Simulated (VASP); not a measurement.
# ZrS2 in VASP: single point with PBEsol+D4

Aim: the single point of ZrS2 with PBEsol+D4.

Program: VASP 6.6.1. These are calculated values, not measurements. Logs are shortened: lines on timing, memory, paths and dates and some standing lists are left out, and cuts for length are marked.

### Step 1. The cell of the first run

The cell holds a slab with vacuum, 9 atoms: a = 6.266 Å, b = 6.266 Å, c = 24.240 Å, α = 90.00°, β = 90.00°, γ = 120.00°.

### Step 2. Single point, PBEsol+D4

INCAR reads:

```
SYSTEM = ZrS2
ALGO = Normal
DIPOL = 0.5 0.5 0.629
EDIFF = 1E-6
ENCUT = 400
GGA = PS
GGA_COMPAT = .False.
IDIPOL = 3
ISIF = 2
ISMEAR = 0
IVDW = 13
LASPH = .True.
LCHARG = .True.
LDIPOL = .True.
LELF = .True.
LREAL = .False.
LVACPOTAV = .True.
LVHAR = .True.
LWAVE = .False.
NBANDS = 46
NELM = 120
NELMDL = -8
PREC = Accurate
SIGMA = 0.04
```

KPOINTS reads:

```
k-points
0
Gamma
  6 6 1
  0 0 0
```

POSCAR reads:

```
ZrS2
1.0
    6.2659223432      0.0000000000      0.0000000000
   -3.1329611716      5.4264479273      0.0000000000
    0.0000000000      0.0000000000     24.2400000000
S Zr
6 3
Direct
    0.5000000000      0.3333330000      0.5691116010
    0.1631158094      0.6654693193      0.5690953323
    0.8309549916      0.9964479624      0.5690996805
    0.1659984835      0.0001007865      0.6889232762
    0.8317368962      0.3304445929      0.6889229734
    0.4963443934      0.6647315346      0.6889238528
    0.1646992017      0.3317644045      0.6282707532
    0.8313578860      0.6650908379      0.6300048202
    0.4980256967     -0.0015747761      0.6287548501
```

Potentials or basis: VASP PAW PBE potentials, release 64 (S, Zr_sv).

The run is started by

```sh
> cat potpaw_PBE.64/S/POTCAR potpaw_PBE.64/Zr_sv/POTCAR > POTCAR
> mpirun -np 1 vasp_std > vasp.out
```

OUTCAR:

```text
SYSTEM = ZrS2
   EDIFF = 1E-6
   ENCUT = 400
   GGA = PS
   ISIF = 2
   ISMEAR = 0
   IVDW = 13
   LASPH = .True.
   LREAL = .False.
   NELM = 120
   NELMDL = -8
   PREC = Accurate

 ion  position               nearest neighbor table
   1  0.500  0.333  0.569-   7 2.54   9 2.54   8 2.55
   2  0.163  0.665  0.569-   7 2.54   9 2.54   8 2.55
   3  0.831  0.996  0.569-   7 2.54   9 2.54   8 2.55
   4  0.166  0.000  0.689-   8 2.54   9 2.55   7 2.55
   5  0.832  0.330  0.689-   8 2.54   9 2.55   7 2.55
   6  0.496  0.665  0.689-   8 2.54   9 2.55   7 2.55
   7  0.165  0.332  0.628-   1 2.54   2 2.54   3 2.54   5 2.55   6 2.55   4 2.55   9 3.62   9 3.62
                             9 3.62   8 3.62   8 3.62   8 3.62
   8  0.831  0.665  0.630-   4 2.54   5 2.54   6 2.54   1 2.55   3 2.55   2 2.55   9 3.62   9 3.62
                             9 3.62   7 3.62   7 3.62   7 3.62
   9  0.498  0.998  0.629-   1 2.54   3 2.54   2 2.54   6 2.55   5 2.55   4 2.55   7 3.62   7 3.62
                             7 3.62   8 3.62   8 3.62   8 3.62

  LATTYP: Found a hexagonal cell.
 ALAT       =     6.2659223432
 C/A-ratio  =     3.8685445928

  Lattice vectors:

 A1 = (   6.2659223432,   0.0000000000,   0.0000000000)
 A2 = (  -3.1329611716,   5.4264479273,   0.0000000000)
 A3 = (   0.0000000000,   0.0000000000,  24.2400000000)

Analysis of symmetry for initial positions (statically):
=====================================================================
 Subroutine PRICEL returns:
 Original cell was already a primitive cell.

 Routine SETGRP: Setting up the symmetry group for a
 hexagonal supercell.

 Subroutine GETGRP returns: Found  1 space group operations
 (whereof  1 operations were pure point group operations)
 out of a pool of 24 trial point group operations.

The static configuration has the point symmetry C_1 .

Analysis of symmetry for dynamics (positions and initial velocities):
=====================================================================
 Subroutine PRICEL returns:
 Original cell was already a primitive cell.

 Routine SETGRP: Setting up the symmetry group for a
 hexagonal supercell.

 Subroutine GETGRP returns: Found  1 space group operations
 (whereof  1 operations were pure point group operations)
 out of a pool of 24 trial point group operations.

The dynamic configuration has the point symmetry C_1 .

 Subroutine INISYM returns: Found  1 space group operations
 (whereof  1 operations are pure point group operations),
 and found     1 'primitive' translations

----------------------------------------------------------------------------------------

                                     Primitive cell

  volume of cell :     824.2012

  direct lattice vectors                    reciprocal lattice vectors
     6.265922343  0.000000000  0.000000000     0.159593424  0.092141306  0.000000000
    -3.132961172  5.426447927  0.000000000     0.000000000  0.184282612  0.000000000
     0.000000000  0.000000000 24.240000000     0.000000000  0.000000000  0.041254125

  length of vectors
     6.265922343  6.265922343 24.240000000     0.184282612  0.184282612  0.041254125

  position of ions in fractional coordinates (direct lattice)
     0.500000000  0.333333000  0.569111601
     0.163115809  0.665469319  0.569095332
     0.830954992  0.996447962  0.569099681
     0.165998483  0.000100786  0.688923276
     0.831736896  0.330444593  0.688922973
     0.496344393  0.664731535  0.688923853
     0.164699202  0.331764404  0.628270753
     0.831357886  0.665090838  0.630004820
     0.498025697  0.998425224  0.628754850

  ion indices of the primitive-cell ions
   primitive index   ion index
                 1           1
                 2           2
                 3           3
                 4           4
                 5           5
                 6           6
                 7           7
                 8           8
                 9           9

----------------------------------------------------------------------------------------

 KPOINTS: k-points

Automatic generation of k-mesh.
 Grid dimensions read from file:
 generate k-points for:    6    6    1

 Generating k-lattice:

  Cartesian coordinates                     Fractional coordinates (reciprocal lattice)
     0.026598904  0.015356884  0.000000000     0.166666667  0.000000000  0.000000000
     0.000000000  0.030713769  0.000000000     0.000000000  0.166666667  0.000000000
     0.000000000  0.000000000  0.041254125     0.000000000  0.000000000  1.000000000

  Length of vectors
     0.030713769  0.030713769  0.041254125

  Shift w.r.t. Gamma in fractional coordinates (k-lattice)
     0.000000000  0.000000000  0.000000000

 Subroutine IBZKPT returns following result:
 ===========================================

 Found     20 irreducible k-points:

 Following reciprocal coordinates:
            Coordinates               Weight
  0.000000  0.000000  0.000000      1.000000
  0.166667 -0.000000  0.000000      2.000000
  0.000000  0.166667  0.000000      2.000000
 -0.166667  0.166667  0.000000      2.000000
  0.333333  0.000000  0.000000      2.000000
  0.000000  0.333333  0.000000      2.000000
[... 12 lines left out ...]
  0.500000 -0.166667  0.000000      2.000000
  0.333333  0.333333  0.000000      2.000000
   k-points           NKPTS =     20   k-points in BZ     NKDIM =     20   number of bands    NBANDS=     46
   number of dos      NEDOS =    301   number of ions     NIONS =      9
   total plane-waves  NPLWV = 282240
   dimension x,y,z NGX =    42 NGY =   42 NGZ =  160
   dimension x,y,z NGXF=    84 NGYF=   84 NGZF=  320
   ions per type =               6   3
   NGX,Y,Z   is equivalent  to a cutoff of  11.14, 11.14, 10.97 a.u.
   NGXF,Y,Z  is equivalent  to a cutoff of  22.29, 22.29, 21.95 a.u.
 SYSTEM =  ZrS2
   PREC   = accura    normal or accurate (medium, high low for compatibility)
   ISTART =      0    job   : 0-new  1-cont  2-samecut
   ICHARG =      2    charge: 1-file 2-atom 10-const
   ISPIN  =      1    spin polarized calculation?
   LNONCOLLINEAR =      F non collinear calculations
   LSORBIT =      F    spin-orbit coupling
   LASPH  =      T    aspherical Exc in radial PAW
   ENCUT  =  400.0 eV  29.40 Ry    5.42 a.u.  10.22 10.22 39.53*2*pi/ulx,y,z
   NELM   =    120;   NELMIN=  2; NELMDL= -8     # of ELM steps
   EDIFF  = 0.1E-05   stopping-criterion for ELM
   LREAL  =      F    real-space projection
   EDIFFG = 0.1E-04   stopping-criterion for IOM
   NSW    =      0    number of steps for IOM
   IBRION =     -1    ionic relax: 0-MD 1-quasi-New 2-CG
   NFREE  =      0    steps in history (QN), initial steepest desc. (CG)
   ISIF   =      2    stress and relaxation
   ISYM   =      2    0-nonsym 1-usesym 2-fastsym
   POTIM  = 0.5000    time-step for ionic-motion
   TEBEG  =    0.0;   TEEND  =   0.0 temperature during run
   PSTRESS=    0.0 pullay stress
   NELECT =      72.0000    total number of electrons
   NUPDOWN=      -1.0000    fix difference up-down
   EMIN   =  10.00;   EMAX   =-10.00  energy-range for DOS
   EFERMI =   0.00;   METHOD = LEGACY
   ISMEAR =     0;   SIGMA  =   0.04  broadening in eV -4-tet -1-fermi 0-gaus
   EFERMI_NEDOS =   21; number of points for ismear=-14 and -15
   IALGO  =     38    algorithm
   IMIX   =      4    mixing-type and parameters
     AMIX     =   0.40;   BMIX     =  1.00
     AMIX_MAG =   1.60;   BMIX_MAG =  1.00
  volume/ion in A,a.u.               =      91.58       618.00
  Fermi-wavevector in a.u.,A,eV,Ry     =   0.726398  1.372693  7.179167  0.527654
  Thomas-Fermi vector in A             =   1.817361
   LORBIT       =      0    0 simple, 1 ext, 2 COOP (PROOUT), +10 PAW based schemes
   GGA     = PS    functional components
   LHFCALC =     F    Hartree Fock is set to
   AEXX    =    0.0000 exact exchange contribution
   IVDW    =    13    specifies the selected vdW correction
   LEPSILON=     F    determine dielectric tensor
   LRPA    =     F    only Hartree local field effects (RPA)
 non-spin polarized calculation
 Gauss-broadening in eV      SIGMA  =   0.04
  energy-cutoff  :      400.00
  volume of cell :      824.20
 maximum number of plane-waves:     14976
 NGX is ok and might be reduce to    42
   NGX = 21   NGY = 21   NGZ = 79

 dipolmoment           0.000000      0.000000     -0.000003 electrons x Angstroem

 number of electron      71.9999998 magnetization

 dipolmoment           0.000000      0.000000      0.000070 electrons x Angstroem

 Free energy of the ion-electron system (eV)
  ---------------------------------------------------
  ext. energy  EPLUGINS =         0.00000000
  ---------------------------------------------------
  free energy    TOTEN  =       -67.55087296 eV

  energy without entropy =      -67.55087296  energy(sigma->0) =      -67.55087296

 E-fermi :  -3.3306     XC(G=0):  -2.7584

 val. band max:       -3.6585797549   @ k =   0.0000   0.0000   0.0000
 cond. band min:      -2.6652130912   @ k =   0.5000  -0.0000   0.0000
 fundamental gap:      0.9933666638
 Fermi energy:        -3.3306280895

 k-point     1 :       0.0000    0.0000    0.0000
  band No.  band energies     occupation
      1     -52.3417      2.00000
      2     -52.3167      2.00000
      3     -52.3130      2.00000
      4     -30.5060      2.00000
      5     -30.5059      2.00000
      6     -30.5032      2.00000
[... 38 lines left out ...]
     45      -0.4861      0.00000
     46       1.6675      0.00000

 k-point     2 :       0.1667   -0.0000    0.0000
  band No.  band energies     occupation
      1     -52.3397      2.00000
      2     -52.3178      2.00000
      3     -52.3140      2.00000
      4     -30.5546      2.00000
      5     -30.5407      2.00000
      6     -30.4628      2.00000
[... 38 lines left out ...]
     45      -0.1478      0.00000
     46       1.1936      0.00000

 k-point     3 :       0.0000    0.1667    0.0000
  band No.  band energies     occupation
      1     -52.3397      2.00000
      2     -52.3178      2.00000
      3     -52.3140      2.00000
      4     -30.5546      2.00000
      5     -30.5408      2.00000
      6     -30.4628      2.00000
[... 38 lines left out ...]
     45      -0.1478      0.00000
     46       1.1936      0.00000

 k-point     4 :      -0.1667    0.1667    0.0000
  band No.  band energies     occupation
      1     -52.3397      2.00000
      2     -52.3178      2.00000
      3     -52.3140      2.00000
      4     -30.5546      2.00000
      5     -30.5408      2.00000
      6     -30.4628      2.00000
[... 724 lines left out ...]
     45       0.0759      0.00000
     46       1.0142      0.00000

 k-point    19 :       0.5000   -0.1667    0.0000
  band No.  band energies     occupation
      1     -52.3300      2.00000
      2     -52.3234      2.00000
      3     -52.3181      2.00000
      4     -30.5791      2.00000
      5     -30.5244      2.00000
      6     -30.4526      2.00000
[... 38 lines left out ...]
     45       0.0759      0.00000
     46       1.0142      0.00000

 k-point    20 :       0.3333    0.3333    0.0000
  band No.  band energies     occupation
      1     -52.3258      2.00000
      2     -52.3254      2.00000
      3     -52.3203      2.00000
      4     -30.5278      2.00000
      5     -30.5258      2.00000
      6     -30.5257      2.00000
[... 38 lines left out ...]
     45      -0.1584      0.00000
     46       1.6383      0.00000

------------------------ aborting loop because EDIFF is reached ----------------------------------------

  DFT-D4 for vdW energy calculation

  Edisp (eV):   -0.91545

  FORCE on cell =-STRESS in cart. coord.  units (eV):
  Direction    XX          YY          ZZ          XY          YZ          ZX
  --------------------------------------------------------------------------------------
  -------------------------------------------------------------------------------------
  Total       0.13517     0.13519     0.06837    -0.00085    -0.00157     0.00030
  in kB       0.26276     0.26280     0.13291    -0.00164    -0.00306     0.00058
  external pressure =        0.22 kB  Pullay stress =        0.00 kB

 VOLUME and BASIS-vectors are now :
 -----------------------------------------------------------------------------
  energy-cutoff  :      400.00
  volume of cell :      824.20
      direct lattice vectors                 reciprocal lattice vectors
     6.265922343  0.000000000  0.000000000     0.159593424  0.092141306  0.000000000
    -3.132961172  5.426447927  0.000000000     0.000000000  0.184282612  0.000000000
     0.000000000  0.000000000 24.240000000     0.000000000  0.000000000  0.041254125

 POSITION                                       TOTAL-FORCE (eV/Angst)
 -----------------------------------------------------------------------------------
      2.08864      1.80881     13.79527        -0.010182     -0.019036     -0.025638
     -1.06282      3.61113     13.79487         0.021300      0.001386     -0.022115
      2.08487      5.40717     13.79498        -0.011049      0.018538     -0.022904
      1.03982      0.00055     16.69950        -0.003200     -0.000395      0.022394
      4.17633      1.79314     16.69949         0.001056      0.002868      0.022537
      1.02748      3.60713     16.69951         0.002058     -0.003017      0.022513
     -0.00741      1.80030     15.22928        -0.000878     -0.000371      0.016307
      3.12552      3.60908     15.27132         0.000721      0.000714     -0.011333
     -0.00744      5.41790     15.24102         0.000175     -0.000687     -0.001760
 -----------------------------------------------------------------------------------
    total drift:                               -0.000124     -0.000096     -0.001097

  FREE ENERGIE OF THE ION-ELECTRON SYSTEM (eV)
  ---------------------------------------------------
  free  energy   TOTEN  =       -68.4663190065 eV

  energy  without entropy=      -68.4663190065  energy(sigma->0) =      -68.46631901

 vacuum level on the upper side and lower side of the slab         2.679         2.679
```

Run time: 37 min. Hardware: 1 thread of Intel Xeon 8259CL, shared host; peak memory 0.82 GiB.

Results:

| Item | Value |
| --- | --- |
| Free energy | -68.4663 eV |
| Largest force | 0.034 eV/Å |
| Band gap on the k mesh | 0.99 eV |
| Dispersion energy per atom | -0.102 eV |

Forces on the atoms (eV/Å):
```
S   -0.010 -0.019 -0.026
S    0.021  0.001 -0.022
S   -0.011  0.019 -0.023
S   -0.003  0.000  0.022
S    0.001  0.003  0.023
S    0.002 -0.003  0.023
Zr  -0.001  0.000  0.016
Zr   0.001  0.001 -0.011
Zr   0.000 -0.001 -0.002
```

Caveat: the PAW data sets were made with another functional, which shifts forces and pressure a little.
